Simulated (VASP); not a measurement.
# PbBrF in VASP: single point with HSE06

Aim: the single point of PbBrF with HSE06.

All numbers are computed with VASP 6.6.1; they aren't measurements. Logs are shortened: lines on timing, memory, paths and dates and some standing lists are left out, and cuts for length are marked.

### Step 1. The cell of the first run

The cell holds a slab with vacuum, 3 atoms: a = 4.137 Å, b = 4.137 Å, c = 29.338 Å, α = 90.00°, β = 90.00°, γ = 120.00°.

### Step 2. Single point, HSE06

File POSCAR:

```
PbBrF
1.0
    4.1367090526      0.0000000000      0.0000000000
   -2.0683545263      3.5824951277      0.0000000000
    0.0000000000      0.0000000000     29.3377413424
Pb F Br
1 1 1
Direct
    0.0000000000      0.0000000000      0.3191066596
    0.3333333333      0.6666666667      0.3447781580
    0.6666666667      0.3333333333      0.2564314291
```

File INCAR.step1:

```
  PREC = Accurate
  ENCUT = 520
  EDIFF = 1E-5
  ISMEAR = 0
  SIGMA = 0.01
  LREAL = False
  LASPH = True
  NELM = 120
  ALGO = Normal
  ISIF = 2
  LWAVE = True
  LCHARG = False
  LDIPOL = True
  IDIPOL = 3
  DIPOL = 0.5 0.5 0.307
  GGA = PE
  NBANDS = 21
  GGA_COMPAT = False
  NELMDL = -8
```

File INCAR.step2:

```
  PREC = Accurate
  ENCUT = 520
  EDIFF = 1E-6
  ISMEAR = 0
  SIGMA = 0.01
  LREAL = False
  LASPH = True
  NELM = 120
  ALGO = Normal
  ISIF = 2
  LWAVE = False
  LCHARG = False
  LDIPOL = True
  IDIPOL = 3
  DIPOL = 0.5 0.5 0.307
  GGA = PE
  LHFCALC = True
  HFSCREEN = 0.2079
  PRECFOCK = Normal
  ISTART = 1
  NBANDS = 21
  GGA_COMPAT = False
```

File KPOINTS:

```
Automatic mesh
0
Gamma
  6 6 1
```

Potentials or basis: VASP PAW PBE potentials, release 64 (Pb_d, F, Br).

Started as:

```console
> cat potpaw_PBE.64/Pb_d/POTCAR potpaw_PBE.64/F/POTCAR potpaw_PBE.64/Br/POTCAR > POTCAR
> cp INCAR.step1 INCAR
> mpirun -np 1 vasp_std > vasp.out
> cp INCAR.step2 INCAR
> mpirun -np 1 vasp_std > vasp.out
```

OUTCAR:

```text
PREC = Accurate
   ENCUT = 520
   EDIFF = 1E-6
   ISMEAR = 0
   LREAL = False
   LASPH = True
   NELM = 120
   ISIF = 2
   GGA = PE
   LHFCALC = True
   HFSCREEN = 0.2079
   PRECFOCK = Normal
   ISTART = 1

 ion  position               nearest neighbor table
   1  0.000  0.000  0.319-   2 2.50   2 2.50   2 2.50   3 3.01   3 3.01   3 3.01
   2  0.333  0.667  0.345-   1 2.50   1 2.50   1 2.50
   3  0.667  0.333  0.256-   1 3.01   1 3.01   1 3.01

  LATTYP: Found a hexagonal cell.
 ALAT       =     4.1367090526
 C/A-ratio  =     7.0920485268

  Lattice vectors:

 A1 = (   4.1367090526,   0.0000000000,   0.0000000000)
 A2 = (  -2.0683545263,   3.5824951277,   0.0000000000)
 A3 = (   0.0000000000,   0.0000000000,  29.3377413424)

Analysis of symmetry for initial positions (statically):
=====================================================================
 Subroutine PRICEL returns:
 Original cell was already a primitive cell.

 Routine SETGRP: Setting up the symmetry group for a
 hexagonal supercell.

 Subroutine GETGRP returns: Found  6 space group operations
 (whereof  6 operations were pure point group operations)
 out of a pool of 24 trial point group operations.

The static configuration has the point symmetry C_3v.

Analysis of symmetry for dynamics (positions and initial velocities):
=====================================================================
 Subroutine PRICEL returns:
 Original cell was already a primitive cell.

 Routine SETGRP: Setting up the symmetry group for a
 hexagonal supercell.

 Subroutine GETGRP returns: Found  6 space group operations
 (whereof  6 operations were pure point group operations)
 out of a pool of 24 trial point group operations.

The dynamic configuration has the point symmetry C_3v.

 Subroutine INISYM returns: Found  6 space group operations
 (whereof  6 operations are pure point group operations),
 and found     1 'primitive' translations

----------------------------------------------------------------------------------------

                                     Primitive cell

  volume of cell :     434.7777

  direct lattice vectors                    reciprocal lattice vectors
     4.136709053  0.000000000  0.000000000     0.241738055  0.139567531  0.000000000
    -2.068354526  3.582495128  0.000000000     0.000000000  0.279135062  0.000000000
     0.000000000  0.000000000 29.337741342     0.000000000  0.000000000  0.034085787

  length of vectors
     4.136709053  4.136709053 29.337741342     0.279135062  0.279135062  0.034085787

  position of ions in fractional coordinates (direct lattice)
     0.000000000  0.000000000  0.319106660
     0.333333333  0.666666667  0.344778158
     0.666666667  0.333333333  0.256431429

  ion indices of the primitive-cell ions
   primitive index   ion index
                 1           1
                 2           2
                 3           3

----------------------------------------------------------------------------------------

 KPOINTS: Automatic mesh

Automatic generation of k-mesh.
 Grid dimensions read from file:
 generate k-points for:    6    6    1

 Generating k-lattice:

  Cartesian coordinates                     Fractional coordinates (reciprocal lattice)
     0.040289676  0.023261255  0.000000000     0.166666667  0.000000000  0.000000000
     0.000000000  0.046522510  0.000000000     0.000000000  0.166666667  0.000000000
     0.000000000  0.000000000  0.034085787     0.000000000  0.000000000  1.000000000

  Length of vectors
     0.046522510  0.046522510  0.034085787

  Shift w.r.t. Gamma in fractional coordinates (k-lattice)
     0.000000000  0.000000000  0.000000000

 Subroutine IBZKPT returns following result:
 ===========================================

 Found      7 irreducible k-points:

 Following reciprocal coordinates:
            Coordinates               Weight
  0.000000  0.000000  0.000000      1.000000
  0.166667 -0.000000  0.000000      6.000000
  0.333333 -0.000000  0.000000      6.000000
  0.500000  0.000000  0.000000      3.000000
  0.166667  0.166667  0.000000      6.000000
  0.333333  0.166667  0.000000     12.000000
  0.333333  0.333333  0.000000      2.000000
   k-points           NKPTS =      7   k-points in BZ     NKDIM =     36   number of bands    NBANDS=     21
   number of dos      NEDOS =    301   number of ions     NIONS =      3
   total plane-waves  NPLWV = 229376
   dimension x,y,z NGX =    32 NGY =   32 NGZ =  224
   dimension x,y,z NGXF=    64 NGYF=   64 NGZF=  448
   ions per type =               1   1   1
   NGX,Y,Z   is equivalent  to a cutoff of  12.86, 12.86, 12.69 a.u.
   NGXF,Y,Z  is equivalent  to a cutoff of  25.72, 25.72, 25.39 a.u.
 SYSTEM =  unknown system
   PREC   = accura    normal or accurate (medium, high low for compatibility)
   ISTART =      1    job   : 0-new  1-cont  2-samecut
   ICHARG =      0    charge: 1-file 2-atom 10-const
   ISPIN  =      1    spin polarized calculation?
   LNONCOLLINEAR =      F non collinear calculations
   LSORBIT =      F    spin-orbit coupling
   LASPH  =      T    aspherical Exc in radial PAW
   ENCUT  =  520.0 eV  38.22 Ry    6.18 a.u.   7.69  7.69 54.55*2*pi/ulx,y,z
   NELM   =    120;   NELMIN=  2; NELMDL=  0     # of ELM steps
   EDIFF  = 0.1E-05   stopping-criterion for ELM
   LREAL  =      F    real-space projection
   EDIFFG = 0.1E-04   stopping-criterion for IOM
   NSW    =      0    number of steps for IOM
   IBRION =     -1    ionic relax: 0-MD 1-quasi-New 2-CG
   NFREE  =      0    steps in history (QN), initial steepest desc. (CG)
   ISIF   =      2    stress and relaxation
   ISYM   =      3    0-nonsym 1-usesym 2-fastsym
   POTIM  = 0.5000    time-step for ionic-motion
   TEBEG  =    0.0;   TEEND  =   0.0 temperature during run
   PSTRESS=    0.0 pullay stress
   NELECT =      28.0000    total number of electrons
   NUPDOWN=      -1.0000    fix difference up-down
   EMIN   =  10.00;   EMAX   =-10.00  energy-range for DOS
   EFERMI =   0.00;   METHOD = LEGACY
   ISMEAR =     0;   SIGMA  =   0.01  broadening in eV -4-tet -1-fermi 0-gaus
   EFERMI_NEDOS =   21; number of points for ismear=-14 and -15
   IALGO  =     38    algorithm
   IMIX   =      1    mixing-type and parameters
     AMIX     =   0.40;   BMIX     =  1.00
     AMIX_MAG =   1.60;   BMIX_MAG =  1.00
  volume/ion in A,a.u.               =     144.93       978.01
  Fermi-wavevector in a.u.,A,eV,Ry     =   0.656203  1.240044  5.858707  0.430603
  Thomas-Fermi vector in A             =   1.727321
   LORBIT       =      0    0 simple, 1 ext, 2 COOP (PROOUT), +10 PAW based schemes
   GGA     = PE    functional components
   LHFCALC =     T    Hartree Fock is set to
   PRECFOCK=normal    Normal, Fast or Accurate (Low or Medium for compatibility)
   ENCUT4O =  -1.0   cutoff for four orbital integrals eV
   NKREDX  =     1    reduce k-point grid by
   NKREDY  =     1    reduce k-point grid by
   NKREDZ  =     1    reduce k-point grid by
   AEXX    =    0.2500 exact exchange contribution
   HFSCREEN=    0.2079 screening length (either q_TF or 0.3 A-1)
   HFSCREENC=   0.2079 screening length for correlation (either q_TF or 0.3 A-1)
   ENCUTFOCK=  -1.0 apply spherical cutoff to Coloumb kernel
   IVDW    =     0    specifies the selected vdW correction
   LEPSILON=     F    determine dielectric tensor
   LRPA    =     F    only Hartree local field effects (RPA)
 non-spin polarized calculation
 Gauss-broadening in eV      SIGMA  =   0.01
  energy-cutoff  :      520.00
  volume of cell :      434.78
 maximum number of plane-waves:     11779
 NGX is ok and might be reduce to    32
  NGX = 24; NGY = 24; NGZ =180

 number of electron      28.0000003 magnetization

 dipolmoment           0.000000      0.000000     -0.102426 electrons x Angstroem

 Free energy of the ion-electron system (eV)
  ---------------------------------------------------
  ext. energy  EPLUGINS =         0.00000000
  ---------------------------------------------------
  free energy    TOTEN  =       -14.46874889 eV

  energy without entropy =      -14.46874889  energy(sigma->0) =      -14.46874889

 E-fermi :  -6.0499     XC(G=0):  -1.6544

 val. band max:       -6.1518380676   @ k =   0.1667   0.1667   0.0000
 cond. band min:      -1.7224518292   @ k =   0.0000   0.0000   0.0000
 fundamental gap:      4.4293862384
 Fermi energy:        -6.0499418793

 k-point     1 :       0.0000    0.0000    0.0000
  band No.  band energies     occupation
      1     -29.5445      2.00000
      2     -22.6638      2.00000
      3     -22.6638      2.00000
      4     -22.6442      2.00000
      5     -22.6206      2.00000
      6     -22.6206      2.00000
[... 13 lines left out ...]
     20       1.6466      0.00000
     21       1.9617      0.00000

 k-point     2 :       0.1667   -0.0000    0.0000
  band No.  band energies     occupation
      1     -29.5380      2.00000
      2     -22.6805      2.00000
      3     -22.6560      2.00000
      4     -22.6346      2.00000
      5     -22.6142      2.00000
      6     -22.6136      2.00000
[... 13 lines left out ...]
     20       2.0290      0.00000
     21       2.3320      0.00000

 k-point     3 :       0.3333   -0.0000    0.0000
  band No.  band energies     occupation
      1     -29.5254      2.00000
      2     -22.6868      2.00000
      3     -22.6523      2.00000
      4     -22.6435      2.00000
      5     -22.5917      2.00000
      6     -22.5874      2.00000
[... 13 lines left out ...]
     20       2.9543      0.00000
     21       3.0675      0.00000

 k-point     4 :       0.5000    0.0000    0.0000
  band No.  band energies     occupation
      1     -29.5194      2.00000
      2     -22.6882      2.00000
      3     -22.6532      2.00000
      4     -22.6422      2.00000
      5     -22.5841      2.00000
      6     -22.5713      2.00000
[... 13 lines left out ...]
     20       3.4370      0.00000
     21       3.7881      0.00000

 k-point     5 :       0.1667    0.1667    0.0000
  band No.  band energies     occupation
      1     -29.5285      2.00000
      2     -22.6969      2.00000
      3     -22.6547      2.00000
      4     -22.6363      2.00000
      5     -22.5999      2.00000
      6     -22.5835      2.00000
[... 13 lines left out ...]
     20       2.6795      0.00000
     21       2.9049      0.00000

 k-point     6 :       0.3333    0.1667    0.0000
  band No.  band energies     occupation
      1     -29.5194      2.00000
      2     -22.7154      2.00000
      3     -22.6538      2.00000
      4     -22.6355      2.00000
      5     -22.5931      2.00000
      6     -22.5384      2.00000
[... 13 lines left out ...]
     20       3.6376      0.00000
     21       3.9102      0.00000

 k-point     7 :       0.3333    0.3333    0.0000
  band No.  band energies     occupation
      1     -29.5164      2.00000
      2     -22.7380      2.00000
      3     -22.6439      2.00000
      4     -22.6389      2.00000
      5     -22.5968      2.00000
      6     -22.5031      2.00000
[... 13 lines left out ...]
     20       4.1969      0.00000
     21       4.4276      0.00000

------------------------ aborting loop because EDIFF is reached ----------------------------------------

 vacuum level on the upper side and lower side of the slab       (xc-potential included)        -0.714         0.615

  FORCE on cell =-STRESS in cart. coord.  units (eV):
  Direction    XX          YY          ZZ          XY          YZ          ZX
  --------------------------------------------------------------------------------------
  -------------------------------------------------------------------------------------
  Total        0.1563238      0.1563238     -0.0277687     -0.0000000     -0.0000000     -0.0000000
  in kB        0.5760609      0.5760609     -0.1023290     -0.0000000     -0.0000000     -0.0000000
  external PRESSURE =       0.3499309 kB  Pullay stress =       0.0000000 kB

 VOLUME and BASIS-vectors are now :
 -----------------------------------------------------------------------------
  energy-cutoff  :      520.00
  volume of cell :      434.78
      direct lattice vectors                 reciprocal lattice vectors
     4.136709053  0.000000000  0.000000000     0.241738055  0.139567531  0.000000000
    -2.068354526  3.582495128  0.000000000     0.000000000  0.279135062  0.000000000
     0.000000000  0.000000000 29.337741342     0.000000000  0.000000000  0.034085787

 POSITION                                       TOTAL-FORCE (eV/Angst)
 -----------------------------------------------------------------------------------
      0.00000      0.00000      9.36187        -0.000000      0.000000     -0.072965
     -0.00000      2.38833     10.11501         0.000000     -0.000000      0.054410
      2.06835      1.19417      7.52312        -0.000000     -0.000000      0.018555
 -----------------------------------------------------------------------------------
    total drift:                                0.000001     -0.000000     -0.001433

  FREE ENERGIE OF THE ION-ELECTRON SYSTEM (eV)
  ---------------------------------------------------
  free  energy   TOTEN  =       -14.4687488885 eV

  energy  without entropy=      -14.4687488885  energy(sigma->0) =      -14.46874889

 vacuum level on the upper side and lower side of the slab         0.711         2.070
```

Run time: 75 min. Hardware: 1 thread of Intel Xeon 8259CL, shared host; peak memory 0.79 GiB.

What came out:

* Free energy: -14.4687 eV
* Largest force: 0.073 eV/Å
* Band gap on the k mesh: 4.43 eV (least direct gap 4.70 eV)

Forces in eV/Å, atoms in the order of the input:
```
Pb   0.000  0.000 -0.073
F    0.000  0.000  0.054
Br   0.000  0.000  0.019
```

Caveat: the PAW data sets were made with another functional, which shifts forces and pressure a little; spin-orbit coupling is left out, which moves the levels of the heavy elements.
